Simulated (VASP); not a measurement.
# BN in VASP: relaxation of cell and atoms with LDA

Aim: the relaxation of cell and atoms of BN with LDA.

Program: VASP 6.6.1. These are calculated values, not measurements. Logs are shortened: lines on timing, memory, paths and dates and some standing lists are left out, and cuts for length are marked.

### Step 1. The cell of the first run

The typed cell holds 2 atoms: a = 2.487 Å, b = 2.487 Å, c = 3.479 Å, α = 99.96°, β = 100.67°, γ = 119.92°.

### Step 2. Relaxation of cell and atoms, LDA

INCAR reads:

```
PREC = Accurate
ENCUT = 600
EDIFF = 1E-7
ISMEAR = 0
SIGMA = 0.02
LREAL = F
LASPH = T
NELM = 120
ALGO = Normal
ISIF = 3
LWAVE = F
LCHARG = F
GGA = CA
IBRION = 2
NSW = 100
EDIFFG = -0.005
GGA_COMPAT = F
NELMIN = 4
```

KPOINTS reads:

```
Automatic mesh
0
Gamma
  12 12 12
```

POSCAR reads:

```
BN
1.0
    2.4873444611     -0.0023718162     -0.0083064325
   -1.2384808818      2.1570984649      0.0085735232
   -0.6344422022     -1.0711903917      3.2484900785
B N
1 1
Direct
    0.9908720965      0.9911694013     -0.0065712195
    0.6572769035      0.3247145987      0.9933762195
```

Potentials or basis: VASP PAW LDA potentials, release 64 (B, N).

Launch:

```console
$ cat potpaw_LDA.64/B/POTCAR potpaw_LDA.64/N/POTCAR > POTCAR
$ mpirun -np 1 vasp_std > vasp.out
```

OUTCAR:

```text
PREC = Accurate
   ENCUT = 600
   EDIFF = 1E-7
   ISMEAR = 0
   LREAL = F
   LASPH = T
   NELM = 120
   ISIF = 3
   GGA = CA
   IBRION = 2
   NSW = 100
   EDIFFG = -0.005
   NELMIN = 4

 ion  position               nearest neighbor table
   1  0.991  0.991  0.993-   2 1.44   2 1.44   2 1.44
   2  0.657  0.325  0.993-   1 1.44   1 1.44   1 1.44

  LATTYP: Found a triclinic cell.
 ALAT       =     2.4873594615
 B/A-ratio  =     1.0012558995
 C/A-ratio  =     1.5614495382
 COS(alpha) =     0.0001710445
 COS(beta)  =     0.4745489920
 COS(gamma) =     0.5006259241

  Lattice vectors:

 A1 = (   2.4873444611,  -0.0023718162,  -0.0083064325)
 A2 = (   1.2488635793,   2.1547266487,   0.0002670907)
 A3 = (   1.8529022589,  -1.0735622079,   3.2401836460)

Analysis of symmetry for initial positions (statically):
=====================================================================
 Subroutine PRICEL returns:
 Original cell was already a primitive cell.

 Routine SETGRP: Setting up the symmetry group for a
 triclinic supercell.

 Subroutine GETGRP returns: Found  1 space group operations
 (whereof  1 operations were pure point group operations)
 out of a pool of  2 trial point group operations.

The static configuration has the point symmetry C_1 .

Analysis of symmetry for dynamics (positions and initial velocities):
=====================================================================
 Subroutine PRICEL returns:
 Original cell was already a primitive cell.

 Routine SETGRP: Setting up the symmetry group for a
 triclinic supercell.

 Subroutine GETGRP returns: Found  1 space group operations
 (whereof  1 operations were pure point group operations)
 out of a pool of  2 trial point group operations.

The dynamic configuration has the point symmetry C_1 .

 Subroutine INISYM returns: Found  1 space group operations
 (whereof  1 operations are pure point group operations),
 and found     1 'primitive' translations

----------------------------------------------------------------------------------------

                                     Primitive cell

  volume of cell :      17.4205

  direct lattice vectors                    reciprocal lattice vectors
     2.487344461 -0.002371816 -0.008306433     0.402771775  0.230633281  0.154714207
    -1.238480882  2.157098465  0.008573523     0.000953048  0.463524643  0.153033497
    -0.634442202 -1.071190392  3.248490079     0.001027377 -0.000633617  0.307827040

  length of vectors
     2.487359461  2.487364506  3.478886827     0.489237467  0.488134463  0.307829407

  position of ions in fractional coordinates (direct lattice)
     0.990872096  0.991169401  0.993428780
     0.657276903  0.324714599  0.993376219

  ion indices of the primitive-cell ions
   primitive index   ion index
                 1           1
                 2           2

----------------------------------------------------------------------------------------

 KPOINTS: Automatic mesh

Automatic generation of k-mesh.
 Grid dimensions read from file:
 generate k-points for:   12   12   12

 Generating k-lattice:

  Cartesian coordinates                     Fractional coordinates (reciprocal lattice)
     0.033564315  0.019219440  0.012892851     0.083333333  0.000000000 -0.000000000
     0.000079421  0.038627054  0.012752791    -0.000000000  0.083333333  0.000000000
     0.000085615 -0.000052801  0.025652253     0.000000000 -0.000000000  0.083333333

  Length of vectors
     0.040769789  0.040677872  0.025652451

  Shift w.r.t. Gamma in fractional coordinates (k-lattice)
     0.000000000  0.000000000  0.000000000

 Subroutine IBZKPT returns following result:
 ===========================================

 Found    868 irreducible k-points:

 Following reciprocal coordinates:
            Coordinates               Weight
  0.000000  0.000000  0.000000      1.000000
  0.083333  0.000000 -0.000000      2.000000
  0.166667  0.000000 -0.000000      2.000000
  0.250000  0.000000  0.000000      2.000000
  0.333333  0.000000 -0.000000      2.000000
  0.416667  0.000000  0.000000      2.000000
[... 16 lines left out ...]
  0.250000  0.166667  0.000000      2.000000
  0.333333  0.166667 -0.000000      2.000000
 [... further k-points ...]
   k-points           NKPTS =    868   k-points in BZ     NKDIM =    868   number of bands    NBANDS=      8
   number of dos      NEDOS =    301   number of ions     NIONS =      2
   total plane-waves  NPLWV =  11200
   dimension x,y,z NGX =    20 NGY =   20 NGZ =   28
   dimension x,y,z NGXF=    40 NGYF=   40 NGZF=   56
   ions per type =               1   1
   NGX,Y,Z   is equivalent  to a cutoff of  13.37, 13.37, 13.38 a.u.
   NGXF,Y,Z  is equivalent  to a cutoff of  26.73, 26.73, 26.76 a.u.
 SYSTEM =  unknown system
   PREC   = accura    normal or accurate (medium, high low for compatibility)
   ISTART =      0    job   : 0-new  1-cont  2-samecut
   ICHARG =      2    charge: 1-file 2-atom 10-const
   ISPIN  =      1    spin polarized calculation?
   LNONCOLLINEAR =      F non collinear calculations
   LSORBIT =      F    spin-orbit coupling
   LASPH  =      T    aspherical Exc in radial PAW
   ENCUT  =  600.0 eV  44.10 Ry    6.64 a.u.   4.97  4.97  6.95*2*pi/ulx,y,z
   NELM   =    120;   NELMIN=  4; NELMDL= -5     # of ELM steps
   EDIFF  = 0.1E-06   stopping-criterion for ELM
   LREAL  =      F    real-space projection
   EDIFFG = -.5E-02   stopping-criterion for IOM
   NSW    =    100    number of steps for IOM
   IBRION =      2    ionic relax: 0-MD 1-quasi-New 2-CG
   NFREE  =      1    steps in history (QN), initial steepest desc. (CG)
   ISIF   =      3    stress and relaxation
   ISYM   =      2    0-nonsym 1-usesym 2-fastsym
   POTIM  = 0.5000    time-step for ionic-motion
   TEBEG  =    0.0;   TEEND  =   0.0 temperature during run
   PSTRESS=    0.0 pullay stress
   NELECT =       8.0000    total number of electrons
   NUPDOWN=      -1.0000    fix difference up-down
   EMIN   =  10.00;   EMAX   =-10.00  energy-range for DOS
   EFERMI =   0.00;   METHOD = LEGACY
   ISMEAR =     0;   SIGMA  =   0.02  broadening in eV -4-tet -1-fermi 0-gaus
   EFERMI_NEDOS =   21; number of points for ismear=-14 and -15
   IALGO  =     38    algorithm
   IMIX   =      4    mixing-type and parameters
     AMIX     =   0.40;   BMIX     =  1.00
     AMIX_MAG =   1.60;   BMIX_MAG =  1.00
  volume/ion in A,a.u.               =       8.71        58.78
  Fermi-wavevector in a.u.,A,eV,Ry     =   1.263042  2.386803 21.705029  1.595275
  Thomas-Fermi vector in A             =   2.396419
   LORBIT       =      0    0 simple, 1 ext, 2 COOP (PROOUT), +10 PAW based schemes
   GGA     = CA    functional components
   LHFCALC =     F    Hartree Fock is set to
   AEXX    =    0.0000 exact exchange contribution
   IVDW    =     0    specifies the selected vdW correction
   LEPSILON=     F    determine dielectric tensor
   LRPA    =     F    only Hartree local field effects (RPA)
 conjugate gradient relaxation of ions
 non-spin polarized calculation
 Gauss-broadening in eV      SIGMA  =   0.02
  energy-cutoff  :      600.00
  volume of cell :       17.42
 maximum number of plane-waves:       602
   NGX =  9   NGY =  9   NGZ = 13

--------------------------------------- Ionic step        1  -------------------------------------------

 number of electron       8.0000000 magnetization

 Free energy of the ion-electron system (eV)
  ---------------------------------------------------
  ext. energy  EPLUGINS =         0.00000000
  ---------------------------------------------------
  free energy    TOTEN  =       -19.28912639 eV

  energy without entropy =      -19.28912639  energy(sigma->0) =      -19.28912639

------------------------ aborting loop because EDIFF is reached ----------------------------------------

  FORCE on cell =-STRESS in cart. coord.  units (eV):
  Direction    XX          YY          ZZ          XY          YZ          ZX
  --------------------------------------------------------------------------------------
  -------------------------------------------------------------------------------------
  Total        0.0581629      0.0581948      0.0022864      0.0001485      0.0015206     -0.0031334
  in kB        5.3492803      5.3522159      0.2102832      0.0136566      0.1398506     -0.2881840
  external PRESSURE =       3.6372598 kB  Pullay stress =       0.0000000 kB
[... 57 lines left out ...]
  energy  without entropy=      -19.2890469966  energy(sigma->0) =      -19.28904700

--------------------------------------- Ionic step        3  -------------------------------------------

 number of electron       8.0000000 magnetization

 Free energy of the ion-electron system (eV)
  ---------------------------------------------------
  ext. energy  EPLUGINS =         0.00000000
  ---------------------------------------------------
  free energy    TOTEN  =       -19.28915395 eV

  energy without entropy =      -19.28915395  energy(sigma->0) =      -19.28915395

 E-fermi :   2.7056     XC(G=0): -10.6985

 val. band max:        2.5813278233   @ k =   0.3333   0.4167   0.0833
 cond. band min:       5.8999543168   @ k =   0.5000   0.5000   0.5000
 fundamental gap:      3.3186264934
 Fermi energy:         2.7056079074

 k-point     1 :       0.0000    0.0000    0.0000
  band No.  band energies     occupation
      1     -15.3164      2.00000
      2      -1.6856      2.00000
      3       1.1053      2.00000
      4       1.1093      2.00000
      5       7.4759      0.00000
      6      14.0099      0.00000
      7      14.1329      0.00000
      8      15.6408      0.00000
[... 243 lines left out ...]
 k-point    24 :       0.3333    0.1667   -0.0000
  band No.  band energies     occupation
      1     -12.0721      2.00000
      2      -5.6762      2.00000
      3      -2.9062      2.00000
      4       1.2640      2.00000
      5       7.7145      0.00000
      6      13.9264      0.00000
      7      15.7108      0.00000
      8      18.4055      0.00000

 [... further k-points ...]

------------------------ aborting loop because EDIFF is reached ----------------------------------------

  FORCE on cell =-STRESS in cart. coord.  units (eV):
  Direction    XX          YY          ZZ          XY          YZ          ZX
  --------------------------------------------------------------------------------------
  -------------------------------------------------------------------------------------
  Total       -0.0000600      0.0000308      0.0021631      0.0001841      0.0014234     -0.0029708
  in kB       -0.0055131      0.0028343      0.1987507      0.0169183      0.1307881     -0.2729631
  external PRESSURE =       0.0653573 kB  Pullay stress =       0.0000000 kB
[... 17 lines left out ...]
  FREE ENERGIE OF THE ION-ELECTRON SYSTEM (eV)
  ---------------------------------------------------
  free  energy   TOTEN  =       -19.2891539524 eV

  energy  without entropy=      -19.2891539524  energy(sigma->0) =      -19.28915395

 reached required accuracy - stopping structural energy minimisation
```

It took 3.3 min on 1 thread of Oxide Virtual Turin-like, shared host; peak memory 0.22 GiB.

Results:

* Free energy: -19.2892 eV
* Relaxed volume: 8.72 Å³/atom
* Relaxed cell: a = 2.489 Å, b = 2.489 Å, c = 3.479 Å, α = 99.96°, β = 100.68°, γ = 119.92°
* Space group after relaxing (to 0.1 Å): Fmm2 (No. 42)
* Energy gained by relaxing: 0.0 meV/atom
* Ionic steps: 3
* Pressure after relaxing: 0.0 GPa
* Band gap on the k mesh: 3.32 eV (least direct gap 4.43 eV)

Final structure:
```
CELL_PARAMETERS angstrom
2.48852 -0.00237 -0.00837
-1.23906 2.15812 0.00863
-0.63483 -1.07166 3.24855
ATOMIC_POSITIONS crystal
B 0.99087 0.99117 0.99343
N 0.65728 0.32471 0.99338
```

Levels at points of the mesh, in eV from the valence-band top:
| k point | band 2 | band 3 | band 4 | band 5 | band 6 | band 7 |
| --- | --- | --- | --- | --- | --- | --- |
| (0.00, 0.00, 0.00) | -4.27 | -1.48 | -1.47 | 4.89 | 11.43 | 11.55 |
| (0.50, 0.00, 0.00) | -9.09 | -4.32 | -1.14 | 4.35 | 9.93 | 13.39 |
| (0.00, 0.50, 0.00) | -9.10 | -4.32 | -1.11 | 4.39 | 9.95 | 13.34 |
| (0.50, 0.50, 0.00) | -9.25 | -4.31 | -0.35 | 6.01 | 9.44 | 12.07 |
| (0.00, 0.00, 0.50) | -6.69 | -1.52 | -1.46 | 10.12 | 11.36 | 11.48 |
| (0.50, 0.00, 0.50) | -9.10 | -4.32 | -1.11 | 4.39 | 9.95 | 13.34 |
| (0.00, 0.50, 0.50) | -9.09 | -4.32 | -1.14 | 4.35 | 9.93 | 13.39 |
| (0.50, 0.50, 0.50) | -8.91 | -4.39 | -1.82 | 3.32 | 9.90 | 14.69 |
